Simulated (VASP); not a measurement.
# WS2 (R3m) in VASP: a series of runs

Aim: see how the results for WS2 move with the level of theory and the settings. Levels: PBE+D4, r2SCAN. Tasks: relaxation of cell and atoms, single point.

Everything below comes from runs of VASP 6.6.1. Logs are shortened: lines on timing, memory, paths and dates and some standing lists are left out, and cuts for length are marked.

### 1 The cell of the first run

It takes space group R3m (No. 160, trigonal). The conventional cell has a = 3.158 Å, b = 3.158 Å, c = 18.125 Å, α = 90.00°, β = 90.00°, γ = 120.00°. W (site symmetry 3m) has 6 S at 2.41 Å and 6 W at 3.16 Å within 3.2 Å. S (site symmetry 3m) has 3 W at 2.41 Å and 7 S at 3.15 to 3.16 Å within 3.2 Å. S (site symmetry 3m) has 3 W at 2.41 Å and 7 S at 3.15 to 3.16 Å within 3.2 Å.

### 2 Relaxation of cell and atoms, PBE+D4

Contents of INCAR:

```
SYSTEM = WS2
PREC     = Accurate       ! precision mode
ENCUT    = 600            ! plane-wave cutoff, eV
EDIFF    = 1E-6           ! SCF threshold, eV
ISMEAR   = -1             ! smearing method
SIGMA    = 0.02           ! smearing width, eV
LREAL    = .False.        ! projectors in reciprocal space
LASPH    = .True.         ! aspherical terms in the spheres
NELM     = 100            ! most SCF steps
ALGO     = Normal         ! electronic algorithm
ISIF     = 3              ! what is computed and relaxed
LWAVE    = .False.        ! write WAVECAR
LCHARG   = .False.        ! write CHGCAR
GGA      = PE             ! functional
IVDW     = 13             ! dispersion correction
IBRION   = 2              ! ionic algorithm
NSW      = 80             ! ionic steps
EDIFFG   = -0.005         ! ionic threshold
```

Contents of KPOINTS:

```
regular mesh
0
Gamma
  8 8 8
  0 0 0
```

Contents of POSCAR:

```
WS2
1.0
    1.5787673149      0.9115017342      6.0415736055
   -1.5787673149      0.9115017342      6.0415736055
    0.0000000000     -1.8230034685      6.0415736055
W S
1 2
Direct
   -0.0000231004     -0.0000231004     -0.0000231004
    0.4201088910      0.4201088910      0.4201088910
    0.2465808761      0.2465808761      0.2465808761
```

Potentials or basis: VASP PAW PBE potentials, release 64 (W_sv, S).

Run with:

```bash
$ cat potpaw_PBE.64/W_sv/POTCAR potpaw_PBE.64/S/POTCAR > POTCAR
$ mpirun -np 1 vasp_std > vasp.out
```

OUTCAR:

```text
SYSTEM = WS2
   PREC = Accurate
   ENCUT = 600
   EDIFF = 1E-6
   ISMEAR = -1
   LREAL = .False.
   LASPH = .True.
   NELM = 100
   ISIF = 3
   GGA = PE
   IVDW = 13
   IBRION = 2
   NSW = 80
   EDIFFG = -0.005

 ion  position               nearest neighbor table
   1  1.000  1.000  1.000-   3 2.41   3 2.41   3 2.41   2 2.41   2 2.41   2 2.41
   2  0.420  0.420  0.420-   1 2.41   1 2.41   1 2.41
   3  0.247  0.247  0.247-   1 2.41   1 2.41   1 2.41

  LATTYP: Found a trigonal (rhomboedric) cell.
 ALAT       =     6.3106222575
 COS(alpha) =     0.8748237666

  Lattice vectors:

 A1 = (   1.5787673149,   0.9115017342,   6.0415736055)
 A2 = (  -1.5787673149,   0.9115017342,   6.0415736055)
 A3 = (   0.0000000000,  -1.8230034685,   6.0415736055)

Analysis of symmetry for initial positions (statically):
=====================================================================
 Subroutine PRICEL returns:
 Original cell was already a primitive cell.

 Routine SETGRP: Setting up the symmetry group for a
 trigonal (rhombohedral) supercell.

 Subroutine GETGRP returns: Found  6 space group operations
 (whereof  6 operations were pure point group operations)
 out of a pool of 12 trial point group operations.

The static configuration has the point symmetry C_3v.

Analysis of symmetry for dynamics (positions and initial velocities):
=====================================================================
 Subroutine PRICEL returns:
 Original cell was already a primitive cell.

 Routine SETGRP: Setting up the symmetry group for a
 trigonal (rhombohedral) supercell.

 Subroutine GETGRP returns: Found  6 space group operations
 (whereof  6 operations were pure point group operations)
 out of a pool of 12 trial point group operations.

The dynamic configuration has the point symmetry C_3v.

 Subroutine INISYM returns: Found  6 space group operations
 (whereof  6 operations are pure point group operations),
 and found     1 'primitive' translations

----------------------------------------------------------------------------------------

                                     Primitive cell

  volume of cell :      52.1647

  direct lattice vectors                    reciprocal lattice vectors
     1.578767315  0.911501734  6.041573605     0.316702782  0.182848436  0.055173264
    -1.578767315  0.911501734  6.041573605    -0.316702782  0.182848436  0.055173264
     0.000000000 -1.823003469  6.041573605     0.000000000 -0.365696872  0.055173264

  length of vectors
     6.310622257  6.310622257  6.310622257     0.369835492  0.369835492  0.369835492

  position of ions in fractional coordinates (direct lattice)
     0.999976900  0.999976900  0.999976900
     0.420108891  0.420108891  0.420108891
     0.246580876  0.246580876  0.246580876

  ion indices of the primitive-cell ions
   primitive index   ion index
                 1           1
                 2           2
                 3           3

----------------------------------------------------------------------------------------

 KPOINTS: regular mesh

Automatic generation of k-mesh.
 Grid dimensions read from file:
 generate k-points for:    8    8    8

 Generating k-lattice:

  Cartesian coordinates                     Fractional coordinates (reciprocal lattice)
     0.039587848  0.022856055  0.006896658     0.125000000  0.000000000  0.000000000
    -0.039587848  0.022856055  0.006896658     0.000000000  0.125000000  0.000000000
     0.000000000 -0.045712109  0.006896658     0.000000000  0.000000000  0.125000000

  Length of vectors
     0.046229437  0.046229437  0.046229437

  Shift w.r.t. Gamma in fractional coordinates (k-lattice)
     0.000000000  0.000000000  0.000000000

 Subroutine IBZKPT returns following result:
 ===========================================

 Found     65 irreducible k-points:

 Following reciprocal coordinates:
            Coordinates               Weight
  0.000000  0.000000  0.000000      1.000000
  0.125000  0.000000  0.000000      6.000000
  0.250000  0.000000  0.000000      6.000000
  0.375000  0.000000  0.000000      6.000000
  0.500000  0.000000  0.000000      3.000000
  0.125000  0.125000  0.000000      6.000000
[... 16 lines left out ...]
  0.250000  0.125000  0.125000      6.000000
  0.375000  0.125000  0.125000      6.000000
 [... further k-points ...]
   k-points           NKPTS =     65   k-points in BZ     NKDIM =     65   number of bands    NBANDS=     17
   number of dos      NEDOS =    301   number of ions     NIONS =      3
   total plane-waves  NPLWV = 125000
   dimension x,y,z NGX =    50 NGY =   50 NGZ =   50
   dimension x,y,z NGXF=   100 NGYF=  100 NGZF=  100
   ions per type =               1   2
   NGX,Y,Z   is equivalent  to a cutoff of  13.17, 13.17, 13.17 a.u.
   NGXF,Y,Z  is equivalent  to a cutoff of  26.34, 26.34, 26.34 a.u.
 SYSTEM =  WS2
   PREC   = accura    normal or accurate (medium, high low for compatibility)
   ISTART =      0    job   : 0-new  1-cont  2-samecut
   ICHARG =      2    charge: 1-file 2-atom 10-const
   ISPIN  =      1    spin polarized calculation?
   LNONCOLLINEAR =      F non collinear calculations
   LSORBIT =      F    spin-orbit coupling
   LASPH  =      T    aspherical Exc in radial PAW
   ENCUT  =  600.0 eV  44.10 Ry    6.64 a.u.  12.60 12.60 12.60*2*pi/ulx,y,z
   NELM   =    100;   NELMIN=  2; NELMDL= -5     # of ELM steps
   EDIFF  = 0.1E-05   stopping-criterion for ELM
   LREAL  =      F    real-space projection
   EDIFFG = -.5E-02   stopping-criterion for IOM
   NSW    =     80    number of steps for IOM
   IBRION =      2    ionic relax: 0-MD 1-quasi-New 2-CG
   NFREE  =      1    steps in history (QN), initial steepest desc. (CG)
   ISIF   =      3    stress and relaxation
   ISYM   =      2    0-nonsym 1-usesym 2-fastsym
   POTIM  = 0.5000    time-step for ionic-motion
   TEBEG  =    0.0;   TEEND  =   0.0 temperature during run
   PSTRESS=    0.0 pullay stress
   NELECT =      26.0000    total number of electrons
   NUPDOWN=      -1.0000    fix difference up-down
   EMIN   =  10.00;   EMAX   =-10.00  energy-range for DOS
   EFERMI =   0.00;   METHOD = LEGACY
   ISMEAR =    -1;   SIGMA  =   0.02  broadening in eV -4-tet -1-fermi 0-gaus
   EFERMI_NEDOS =   21; number of points for ismear=-14 and -15
   IALGO  =     38    algorithm
   IMIX   =      4    mixing-type and parameters
     AMIX     =   0.40;   BMIX     =  1.00
     AMIX_MAG =   1.60;   BMIX_MAG =  1.00
  volume/ion in A,a.u.               =      17.39       117.34
  Fermi-wavevector in a.u.,A,eV,Ry     =   1.297997  2.452858 22.923038  1.684796
  Thomas-Fermi vector in A             =   2.429353
   LORBIT       =      0    0 simple, 1 ext, 2 COOP (PROOUT), +10 PAW based schemes
   GGA     = PE    functional components
   LHFCALC =     F    Hartree Fock is set to
   AEXX    =    0.0000 exact exchange contribution
   IVDW    =    13    specifies the selected vdW correction
   LEPSILON=     F    determine dielectric tensor
   LRPA    =     F    only Hartree local field effects (RPA)
 conjugate gradient relaxation of ions
 non-spin polarized calculation
  energy-cutoff  :      600.00
  volume of cell :       52.16
 maximum number of plane-waves:      1764
   NGX = 25   NGY = 25   NGZ = 25

--------------------------------------- Ionic step        1  -------------------------------------------

 number of electron      25.9999999 magnetization

 Free energy of the ion-electron system (eV)
  ---------------------------------------------------
  ext. energy  EPLUGINS =         0.00000000
  ---------------------------------------------------
  free energy    TOTEN  =       -23.58983494 eV

  energy without entropy =      -23.58983494  energy(sigma->0) =      -23.58983494

------------------------ aborting loop because EDIFF is reached ----------------------------------------

  DFT-D4 for vdW energy calculation

  Edisp (eV):   -1.35418

  FORCE on cell =-STRESS in cart. coord.  units (eV):
  Direction    XX          YY          ZZ          XY          YZ          ZX
  --------------------------------------------------------------------------------------
  -------------------------------------------------------------------------------------
  Total       0.07101     0.07101     0.10227     0.00000    -0.00000     0.00000
  in kB       2.18097     2.18097     3.14102     0.00000    -0.00000     0.00000
  external pressure =        2.50 kB  Pullay stress =        0.00 kB
[... 100 lines left out ...]
  FREE ENERGIE OF THE ION-ELECTRON SYSTEM (eV)
  ---------------------------------------------------
  free  energy   TOTEN  =       -24.9440714092 eV

  energy  without entropy=      -24.9440714092  energy(sigma->0) =      -24.94407141

[... ionic steps 4 to 17 ...]

--------------------------------------- Ionic step       18  -------------------------------------------

 number of electron      26.0000000 magnetization

------------------------ aborting loop because EDIFF is reached ----------------------------------------

  DFT-D4 for vdW energy calculation

  Edisp (eV):   -1.34785
[... 71 lines left out ...]
  energy  without entropy=      -24.9442227295  energy(sigma->0) =      -24.94422273

--------------------------------------- Ionic step       20  -------------------------------------------

 number of electron      26.0000000 magnetization

 Free energy of the ion-electron system (eV)
  ---------------------------------------------------
  ext. energy  EPLUGINS =         0.00000000
  ---------------------------------------------------
  free energy    TOTEN  =       -23.59672386 eV

  energy without entropy =      -23.59672386  energy(sigma->0) =      -23.59672386

 E-fermi :   8.3311     XC(G=0): -11.0642

 val. band max:        7.7375757245   @ k =   0.5000   0.5000   0.5000
 cond. band min:       8.8393414180   @ k =  -0.2500   0.1250  -0.0000
 fundamental gap:      1.1017656935
 Fermi energy:         8.3311294531

 k-point     1 :       0.0000    0.0000    0.0000
  band No.  band energies     occupation
      1     -66.9525      2.00000
      2     -31.2086      2.00000
      3     -31.0327      2.00000
      4     -31.0327      2.00000
      5      -7.9700      2.00000
      6      -5.9367      2.00000
[... 9 lines left out ...]
     16      10.1905      0.00000
     17      10.1905      0.00000
[... 443 lines left out ...]
      1     -66.9432      2.00000
      2     -31.2141      2.00000
      3     -31.1754      2.00000
      4     -31.0752      2.00000
      5      -6.9326      2.00000
      6      -5.7706      2.00000
[... 9 lines left out ...]
     16      10.5381      0.00000
     17      11.0275      0.00000

 [... further k-points ...]

------------------------ aborting loop because EDIFF is reached ----------------------------------------

  DFT-D4 for vdW energy calculation

  Edisp (eV):   -1.34750

  FORCE on cell =-STRESS in cart. coord.  units (eV):
  Direction    XX          YY          ZZ          XY          YZ          ZX
  --------------------------------------------------------------------------------------
  -------------------------------------------------------------------------------------
  Total      -0.00386    -0.00386    -0.00345     0.00000     0.00000     0.00000
  in kB      -0.11798    -0.11798    -0.10548     0.00000     0.00000     0.00000
  external pressure =       -0.11 kB  Pullay stress =        0.00 kB
[... 18 lines left out ...]
  FREE ENERGIE OF THE ION-ELECTRON SYSTEM (eV)
  ---------------------------------------------------
  free  energy   TOTEN  =       -24.9442224204 eV

  energy  without entropy=      -24.9442224204  energy(sigma->0) =      -24.94422242

 reached required accuracy - stopping structural energy minimisation
```

It took 49 min on 1 thread of Intel Xeon 8259CL, shared host; peak memory 0.4 GiB.

Results:

| Item | Value |
| --- | --- |
| Free energy | -24.9442 eV |
| Relaxed volume | 17.48 Å³/atom |
| Relaxed cell | a = 6.334 Å, b = 6.334 Å, c = 6.334 Å, α = 28.88°, β = 28.88°, γ = 28.88° |
| Space group after relaxing (to 0.1 Å) | R3m (No. 160) |
| Energy gained by relaxing | 0.1 meV/atom |
| Ionic steps | 20 |
| Pressure after relaxing | 0.0 GPa |
| Largest force after relaxing | 0.005 eV/Å |
| Band gap on the k mesh | 1.10 eV (least direct gap 2.23 eV) |
| Dispersion energy per atom | -0.449 eV |

Forces in eV/Å, atoms in the order of the input:
```
W    0.000  0.000  0.002
S    0.000  0.000 -0.005
S    0.000  0.000  0.003
```

The path:
```csv
step,energy change (eV),largest force (eV/Å),pressure (GPa),volume (Å³)
1,0.0000,0.0070,0.25,52.16
2,0.0002,0.0745,-0.45,52.37
3,-0.0001,0.0210,0.02,52.23
4,-0.0001,0.0222,0.03,52.24
5,0.0000,0.0483,-0.22,52.30
6,-0.0001,0.0246,-0.04,52.24
7,-0.0001,0.0230,-0.02,52.24
8,-0.0001,0.0193,0.00,52.27
9,-0.0002,0.0109,-0.07,52.37
10,-0.0002,0.0074,-0.07,52.41
11,-0.0002,0.0072,0.02,52.40
12,-0.0002,0.0134,0.07,52.39
13,-0.0002,0.0103,0.00,52.43
14,-0.0002,0.0055,0.03,52.41
15,-0.0002,0.0057,0.03,52.41
16,-0.0002,0.0076,0.06,52.40
17,-0.0002,0.0059,0.04,52.41
18,-0.0002,0.0057,0.03,52.41
19,-0.0002,0.0053,0.00,52.43
20,-0.0002,0.0045,-0.01,52.43
```

Final structure:
```xyz
3
Lattice="1.5795 0.9119 6.0662 -1.5795 0.9119 6.0662 0.0000 -1.8239 6.0662" Properties=species:S:1:pos:R:3 pbc="T T T"
W     0.0000    0.0000   18.1982
S     0.0000    0.0000    7.6396
S     0.0000    0.0000    4.4933
```

Caveat: spin-orbit coupling is left out, which moves the levels of the heavy elements. A k mesh can miss the band edges.

### 3 Single point, r2SCAN

This run uses another cell than the first one, of 18.11 Å³/atom.

Contents of POSCAR:

```
WS2
1.0
    1.5858866975      0.9156121117      6.2374697059
   -1.5858866975      0.9156121117      6.2374697059
    0.0000000000     -1.8312242234      6.2374697059
W S
1 2
Direct
   -0.0000115688     -0.0000115688     -0.0000115688
    0.4167981694      0.4167981694      0.4167981694
    0.2498800661      0.2498800661      0.2498800661
```

Contents of INCAR.step1:

```
SYSTEM = WS2
ALGO = Normal ; EDIFF = 1E-4
ENCUT = 520 ; GGA = PE
ISMEAR = 0 ; LASPH = .TRUE.
LCHARG = .FALSE. ; LREAL = .FALSE.
LWAVE = .TRUE. ; NBANDS = 20
NELM = 100 ; PREC = Accurate
SIGMA = 0.01
```

Contents of INCAR.step2:

```
SYSTEM = WS2
ALGO = Normal ; EDIFF = 1E-6
ENCUT = 520 ; ISIF = 2
ISMEAR = 0 ; ISTART = 1
LASPH = .TRUE. ; LCHARG = .TRUE.
LELF = .TRUE. ; LMIXTAU = .TRUE.
LREAL = .FALSE. ; LVHAR = .TRUE.
LWAVE = .FALSE. ; METAGGA = R2SCAN
NBANDS = 20 ; NELM = 100
PREC = Accurate ; SIGMA = 0.01
```

Contents of KPOINTS:

```
k-points
0
G
  10 10 10
  0 0 0
```

Potentials or basis: VASP PAW PBE potentials, release 64 (W_sv, S).

Run with:

```bash
$ cat potpaw_PBE.64/W_sv/POTCAR potpaw_PBE.64/S/POTCAR > POTCAR
$ cp INCAR.step1 INCAR
$ mpirun -np 1 vasp_std > vasp.out
$ cp INCAR.step2 INCAR
$ mpirun -np 1 vasp_std > vasp.out
```

It took 34 min on 1 thread of Intel Xeon 8259CL, shared host; peak memory 0.44 GiB.

It converged, with:

| Property | Result |
| --- | --- |
| Free energy | -70.0673 eV |
| Pressure | 1.4 GPa |
| Largest force | 0.031 eV/Å |
| Band gap on the k mesh | 1.25 eV (least direct gap 2.32 eV) |

Forces in eV/Å, atoms in the order of the input:
```
W    0.000  0.000  0.000
S    0.000  0.000 -0.031
S    0.000  0.000  0.031
```

Stress tensor (GPa, compression positive):
```
1.52 0.00 0.00
0.00 1.52 0.00
0.00 0.00 1.24
```

Levels at points of the mesh, in eV from the valence-band top:
```
           k point  band 11  band 12  band 13  band 14  band 15  band 16
(0.00, 0.00, 0.00)    -2.45    -1.73    -1.17     2.37     2.37     2.63
(0.50, 0.00, 0.00)    -2.72    -2.01    -1.76     2.39     2.73     3.92
(0.50, 0.50, 0.00)    -3.27    -2.18    -1.61     2.35     2.87     3.50
(0.50, 0.50, 0.50)    -2.42    -2.42     0.00     2.45     2.45     2.51
```

Caveat: the PAW data sets were made with another functional, which shifts forces and pressure a little; spin-orbit coupling is left out, which moves the levels of the heavy elements. A k mesh can miss the band edges.
